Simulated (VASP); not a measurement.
# TiSeS (P1) in VASP: further runs

TiSeS is run at these levels: LDA; tasks: single point.

Everything below comes from runs of VASP 6.6.1. Logs are shortened: lines on timing, memory, paths and dates and some standing lists are left out, and cuts for length are marked.

## (1) The cell of the first run

The typed cell holds 3 atoms: a = 3.489 Å, b = 3.443 Å, c = 6.183 Å, α = 89.36°, β = 88.27°, γ = 118.70°.

## (2) Single point, LDA

The input, INCAR:

```
SYSTEM = TiSeS
PREC = Accurate
ENCUT = 500
EDIFF = 1E-6
ISMEAR = 0
SIGMA = 0.02
LREAL = .FALSE.
LASPH = .TRUE.
NELM = 120
ALGO = Normal
ISIF = 2
LWAVE = .FALSE.
LCHARG = .TRUE.
LELF = .TRUE.
LVHAR = .TRUE.
NBANDS = 19
GGA_COMPAT = .FALSE.
```

The input, KPOINTS:

```
Automatic mesh
0
G
  6 6 3
  0 0 0
```

The input, POSCAR:

```
TiSeS
1.0
    3.4882680000      0.0523240200      0.0523240200
   -1.6988200650      2.9947669900      0.0191519250
    0.0927284100      0.0927284100      6.1818940000
Ti Se S
1 1 1
Direct
    0.3333333333      0.6666666667      0.9859770000
    0.6666666667      0.3333333333      0.2432110000
    0.0000000000      0.0000000000      0.7708140000
```

Potentials or basis: VASP PAW LDA potentials, release 64 (Ti_sv, Se, S).

Started as:

```sh
cat potpaw_LDA.64/Ti_sv/POTCAR potpaw_LDA.64/Se/POTCAR potpaw_LDA.64/S/POTCAR > POTCAR
mpirun -np 1 vasp_std > vasp.out
```

OUTCAR:

```text
SYSTEM = TiSeS
   PREC = Accurate
   ENCUT = 500
   EDIFF = 1E-6
   ISMEAR = 0
   LREAL = .FALSE.
   LASPH = .TRUE.
   NELM = 120
   ISIF = 2

 ion  position               nearest neighbor table
   1  0.333  0.667  0.986-   3 2.39   3 2.40   3 2.45   2 2.54   2 2.56   2 2.60
   2  0.667  0.333  0.243-   1 2.54   1 2.56   1 2.60
   3  0.000  0.000  0.771-   1 2.39   1 2.40   1 2.45

  LATTYP: Found a triclinic cell.
 ALAT       =     3.5344018371
 B/A-ratio  =     0.9741696466
 C/A-ratio  =     1.7494572080
 COS(alpha) =     0.0112057072
 COS(beta)  =     0.0407400294
 COS(gamma) =     0.5001712983

  Lattice vectors:

 A1 = (   1.7894479350,   3.0470910100,   0.0714759450)
 A2 = (  -1.6988200650,   2.9947669900,   0.0191519250)
 A3 = (   0.0927284100,   0.0927284100,   6.1818940000)

Analysis of symmetry for initial positions (statically):
=====================================================================
 Subroutine PRICEL returns:
 Original cell was already a primitive cell.

 Routine SETGRP: Setting up the symmetry group for a
 triclinic supercell.

 Subroutine GETGRP returns: Found  1 space group operations
 (whereof  1 operations were pure point group operations)
 out of a pool of  2 trial point group operations.

The static configuration has the point symmetry C_1 .

Analysis of symmetry for dynamics (positions and initial velocities):
=====================================================================
 Subroutine PRICEL returns:
 Original cell was already a primitive cell.

 Routine SETGRP: Setting up the symmetry group for a
 triclinic supercell.

 Subroutine GETGRP returns: Found  1 space group operations
 (whereof  1 operations were pure point group operations)
 out of a pool of  2 trial point group operations.

The dynamic configuration has the point symmetry C_1 .

 Subroutine INISYM returns: Found  1 space group operations
 (whereof  1 operations are pure point group operations),
 and found     1 'primitive' translations

----------------------------------------------------------------------------------------

                                     Primitive cell

  volume of cell :      65.1001

  direct lattice vectors                    reciprocal lattice vectors
     3.488268000  0.052324020  0.052324020     0.284355300  0.161346953 -0.006685534
    -1.698820065  2.994766990  0.019151925    -0.004894150  0.331170824 -0.004894150
     0.092728410  0.092728410  6.181894000    -0.002391642 -0.002391642  0.161834471

  length of vectors
     3.489052772  3.443106988  6.183284770     0.327009896  0.331243144  0.161869812

  position of ions in fractional coordinates (direct lattice)
     0.333333333  0.666666667  0.985977000
     0.666666667  0.333333333  0.243211000
     1.000000000  0.000000000  0.770814000

  ion indices of the primitive-cell ions
   primitive index   ion index
                 1           1
                 2           2
                 3           3

----------------------------------------------------------------------------------------

 KPOINTS: Automatic mesh

Automatic generation of k-mesh.
 Grid dimensions read from file:
 generate k-points for:    6    6    3

 Generating k-lattice:

  Cartesian coordinates                     Fractional coordinates (reciprocal lattice)
     0.047392550  0.026891159 -0.001114256     0.166666667 -0.000000000  0.000000000
    -0.000815692  0.055195137 -0.000815692    -0.000000000  0.166666667 -0.000000000
    -0.000797214 -0.000797214  0.053944824     0.000000000  0.000000000  0.333333333

  Length of vectors
     0.054501649  0.055207191  0.053956604

  Shift w.r.t. Gamma in fractional coordinates (k-lattice)
     0.000000000  0.000000000  0.000000000

 Subroutine IBZKPT returns following result:
 ===========================================

 Found     56 irreducible k-points:

 Following reciprocal coordinates:
            Coordinates               Weight
  0.000000  0.000000  0.000000      1.000000
  0.166667 -0.000000 -0.000000      2.000000
  0.333333 -0.000000 -0.000000      2.000000
  0.500000 -0.000000 -0.000000      1.000000
  0.000000  0.166667 -0.000000      2.000000
  0.166667  0.166667 -0.000000      2.000000
[... 16 lines left out ...]
  0.333333 -0.000000  0.333333      2.000000
  0.500000  0.000000  0.333333      2.000000
 [... further k-points ...]
   k-points           NKPTS =     56   k-points in BZ     NKDIM =     56   number of bands    NBANDS=     19
   number of dos      NEDOS =    301   number of ions     NIONS =      3
   total plane-waves  NPLWV =  37632
   dimension x,y,z NGX =    28 NGY =   28 NGZ =   48
   dimension x,y,z NGXF=    56 NGYF=   56 NGZF=   96
   ions per type =               1   1   1
   NGX,Y,Z   is equivalent  to a cutoff of  13.34, 13.52, 12.91 a.u.
   NGXF,Y,Z  is equivalent  to a cutoff of  26.68, 27.04, 25.81 a.u.
 SYSTEM =  TiSeS
   PREC   = accura    normal or accurate (medium, high low for compatibility)
   ISTART =      0    job   : 0-new  1-cont  2-samecut
   ICHARG =      2    charge: 1-file 2-atom 10-const
   ISPIN  =      1    spin polarized calculation?
   LNONCOLLINEAR =      F non collinear calculations
   LSORBIT =      F    spin-orbit coupling
   LASPH  =      T    aspherical Exc in radial PAW
   ENCUT  =  500.0 eV  36.75 Ry    6.06 a.u.   6.36  6.28 11.27*2*pi/ulx,y,z
   NELM   =    120;   NELMIN=  2; NELMDL= -5     # of ELM steps
   EDIFF  = 0.1E-05   stopping-criterion for ELM
   LREAL  =      F    real-space projection
   EDIFFG = 0.1E-04   stopping-criterion for IOM
   NSW    =      0    number of steps for IOM
   IBRION =     -1    ionic relax: 0-MD 1-quasi-New 2-CG
   NFREE  =      0    steps in history (QN), initial steepest desc. (CG)
   ISIF   =      2    stress and relaxation
   ISYM   =      2    0-nonsym 1-usesym 2-fastsym
   POTIM  = 0.5000    time-step for ionic-motion
   TEBEG  =    0.0;   TEEND  =   0.0 temperature during run
   PSTRESS=    0.0 pullay stress
   NELECT =      24.0000    total number of electrons
   NUPDOWN=      -1.0000    fix difference up-down
   EMIN   =  10.00;   EMAX   =-10.00  energy-range for DOS
   EFERMI =   0.00;   METHOD = LEGACY
   ISMEAR =     0;   SIGMA  =   0.02  broadening in eV -4-tet -1-fermi 0-gaus
   EFERMI_NEDOS =   21; number of points for ismear=-14 and -15
   IALGO  =     38    algorithm
   IMIX   =      4    mixing-type and parameters
     AMIX     =   0.40;   BMIX     =  1.00
     AMIX_MAG =   1.60;   BMIX_MAG =  1.00
  volume/ion in A,a.u.               =      21.70       146.44
  Fermi-wavevector in a.u.,A,eV,Ry     =   1.173865  2.218283 18.748261  1.377958
  Thomas-Fermi vector in A             =   2.310271
   LORBIT       =      0    0 simple, 1 ext, 2 COOP (PROOUT), +10 PAW based schemes
   GGA     = CA    functional components
   LHFCALC =     F    Hartree Fock is set to
   AEXX    =    0.0000 exact exchange contribution
   IVDW    =     0    specifies the selected vdW correction
   LEPSILON=     F    determine dielectric tensor
   LRPA    =     F    only Hartree local field effects (RPA)
 non-spin polarized calculation
 Gauss-broadening in eV      SIGMA  =   0.02
  energy-cutoff  :      500.00
  volume of cell :       65.10
 maximum number of plane-waves:      1671
 NGX is ok and might be reduce to    28
   NGX = 13   NGY = 13   NGZ = 23

 number of electron      23.9999998 magnetization

 Free energy of the ion-electron system (eV)
  ---------------------------------------------------
  ext. energy  EPLUGINS =         0.00000000
  ---------------------------------------------------
  free energy    TOTEN  =       -21.03276248 eV

  energy without entropy =      -21.03242242  energy(sigma->0) =      -21.03259245

 E-fermi :   4.3975     XC(G=0):  -9.9962

 val. band max:        4.3879420511   @ k =   0.5000   0.5000   0.3333
 cond. band min:       4.4069611199   @ k =   0.0000   0.5000   0.3333
 fundamental gap:      0.0190190687
 Fermi energy:         4.3974926404

 k-point     1 :       0.0000    0.0000    0.0000
  band No.  band energies     occupation
      1     -52.5714      2.00000
      2     -29.2014      2.00000
      3     -29.1621      2.00000
      4     -29.1546      2.00000
      5      -9.3884      2.00000
      6      -8.0116      2.00000
[... 11 lines left out ...]
     18       9.9316      0.00000
     19      10.3307      0.00000

 k-point     2 :       0.1667   -0.0000   -0.0000
  band No.  band energies     occupation
      1     -52.5692      2.00000
      2     -29.2124      2.00000
      3     -29.1708      2.00000
      4     -29.1615      2.00000
      5      -9.0967      2.00000
      6      -7.9356      2.00000
[... 11 lines left out ...]
     18      11.0498      0.00000
     19      11.7191      0.00000

 k-point     3 :       0.3333   -0.0000   -0.0000
  band No.  band energies     occupation
      1     -52.5647      2.00000
      2     -29.2568      2.00000
      3     -29.1731      2.00000
      4     -29.1677      2.00000
      5      -8.3964      2.00000
      6      -7.7917      2.00000
[... 11 lines left out ...]
     18      11.1273      0.00000
     19      11.7673      0.00000

 k-point     4 :       0.5000   -0.0000   -0.0000
  band No.  band energies     occupation
      1     -52.5624      2.00000
      2     -29.2817      2.00000
      3     -29.1785      2.00000
      4     -29.1635      2.00000
      5      -7.8702      2.00000
      6      -7.8124      2.00000
[... 407 lines left out ...]
     18      11.5310      0.00000
     19      11.9299      0.00000

 k-point    23 :       0.3333   -0.0000    0.3333
  band No.  band energies     occupation
      1     -52.5647      2.00000
      2     -29.2568      2.00000
      3     -29.1731      2.00000
      4     -29.1677      2.00000
      5      -8.3001      2.00000
      6      -7.9056      2.00000
[... 11 lines left out ...]
     18      10.4038      0.00000
     19      11.8101      0.00000

 k-point    24 :       0.5000    0.0000    0.3333
  band No.  band energies     occupation
      1     -52.5624      2.00000
      2     -29.2817      2.00000
      3     -29.1785      2.00000
      4     -29.1635      2.00000
      5      -7.8948      2.00000
      6      -7.7800      2.00000
[... 11 lines left out ...]
     18       9.8217      0.00000
     19      10.7601      0.00000

 [... further k-points ...]

------------------------ aborting loop because EDIFF is reached ----------------------------------------

  FORCE on cell =-STRESS in cart. coord.  units (eV):
  Direction    XX          YY          ZZ          XY          YZ          ZX
  --------------------------------------------------------------------------------------
  -------------------------------------------------------------------------------------
  Total       -2.2436780     -2.6001514     -1.2155517     -0.4285491     -0.7008831     -0.5652547
  in kB      -55.2191247    -63.9922837    -29.9159226    -10.5470163    -17.2494229    -13.9114744
  external PRESSURE =     -49.7091103 kB  Pullay stress =       0.0000000 kB

 VOLUME and BASIS-vectors are now :
 -----------------------------------------------------------------------------
  energy-cutoff  :      500.00
  volume of cell :       65.10
      direct lattice vectors                 reciprocal lattice vectors
     3.488268000  0.052324020  0.052324020     0.284355300  0.161346953 -0.006685534
    -1.698820065  2.994766990  0.019151925    -0.004894150  0.331170824 -0.004894150
     0.092728410  0.092728410  6.181894000    -0.002391642 -0.002391642  0.161834471

 POSITION                                       TOTAL-FORCE (eV/Angst)
 -----------------------------------------------------------------------------------
      0.12164      2.10538      6.12541         0.014097     -0.006767     -0.214208
      1.78179      1.05569      1.54477        -0.181020     -0.216897     -0.036532
      0.07148      0.07148      4.76509         0.166923      0.223663      0.250740
 -----------------------------------------------------------------------------------
    total drift:                               -0.000015      0.000063      0.000022

  FREE ENERGIE OF THE ION-ELECTRON SYSTEM (eV)
  ---------------------------------------------------
  free  energy   TOTEN  =       -21.0327624844 eV

  energy  without entropy=      -21.0324224245  energy(sigma->0) =      -21.03259245
```

Wall time 70 s (1 thread of Intel Xeon (Emerald Rapids), shared host); peak memory 0.21 GiB.

What came out:

| Item | Value |
| --- | --- |
| Free energy | -21.0328 eV |
| Pressure | -5.0 GPa |
| Largest force | 0.375 eV/Å |
| Band gap on the k mesh | zero (bands 12 and 13 overlap by 0.36 eV) |

Forces on the atoms (eV/Å):
```
Ti   0.014 -0.007 -0.214
Se  -0.181 -0.217 -0.037
S    0.167  0.224  0.251
```

Stress tensor (GPa, compression positive):
```
-5.52 -1.05 -1.39
-1.05 -6.40 -1.72
-1.39 -1.72 -2.99
```

Caveat: the cell stands under tension.

## (3) Single point, LDA

The input, INCAR:

```
PREC     = Accurate       # precision mode
ENCUT    = 500            # plane-wave cutoff, eV
EDIFF    = 1E-6           # SCF threshold, eV
ISMEAR   = 0              # smearing method
SIGMA    = 0.02           # smearing width, eV
LREAL    = F              # projectors in reciprocal space
LASPH    = T              # aspherical terms in the spheres
NELM     = 120            # most SCF steps
ALGO     = Normal         # electronic algorithm
ISIF     = 2              # what is computed and relaxed
LWAVE    = F              # write WAVECAR
LCHARG   = F              # write CHGCAR
NBANDS   = 19             # bands
GGA_COMPAT= F
```

The input, KPOINTS:

```
Automatic mesh
0
Gamma
  6 6 3
```

The input, POSCAR:

```
TiSeS
1.0
    3.4882680000     -0.0523240200     -0.0523240200
   -1.7894479350      3.0470910100     -0.0191519250
   -0.0927284100     -0.0927284100      6.1818940000
Ti Se S
1 1 1
Direct
    0.3333333333      0.6666666667      0.9859770000
    0.6666666667      0.3333333333      0.2432110000
    0.0000000000      0.0000000000      0.7708140000
```

Potentials or basis: VASP PAW LDA potentials, release 64 (Ti_sv, Se, S).

Started as:

```sh
cat potpaw_LDA.64/Ti_sv/POTCAR potpaw_LDA.64/Se/POTCAR potpaw_LDA.64/S/POTCAR > POTCAR
mpirun -np 1 vasp_std > vasp.out
```

Run time: 66 s. Hardware: 1 thread of Intel Xeon (Emerald Rapids), shared host; peak memory 0.21 GiB.

The run converged. Its results:

- Free energy: -21.0324 eV
- Pressure: -5.0 GPa
- Largest force: 0.381 eV/Å
- Band gap on the k mesh: zero (bands 12 and 13 overlap by 0.34 eV)

Forces on the atoms (eV/Å):
```
Ti  -0.024  0.020 -0.214
Se   0.168  0.230 -0.036
S   -0.144 -0.250  0.250
```

Stress tensor (GPa, compression positive):
```
-6.50  1.06  1.23
 1.06 -5.43  1.83
 1.23  1.83 -2.98
```

Levels at points of the mesh, in eV from the Fermi level:
```csv
k point,band 8,band 9,band 10,band 11,band 12,band 13,band 14,band 15,band 16,band 17
"(0.00, 0.00, 0.00)",-2.90,-2.66,-0.48,0.16,0.26,0.41,0.42,0.83,3.39,3.53
"(0.50, 0.00, 0.00)",-4.00,-2.93,-2.91,-2.24,-1.51,0.14,1.31,1.69,3.37,3.65
"(0.00, 0.50, 0.00)",-3.87,-2.93,-2.64,-2.43,-1.32,0.04,1.23,1.66,3.42,3.56
"(0.50, 0.50, 0.00)",-3.93,-2.94,-2.59,-2.45,-1.15,0.09,1.24,1.61,3.36,3.59
```

Caveat: the cell stands under tension.
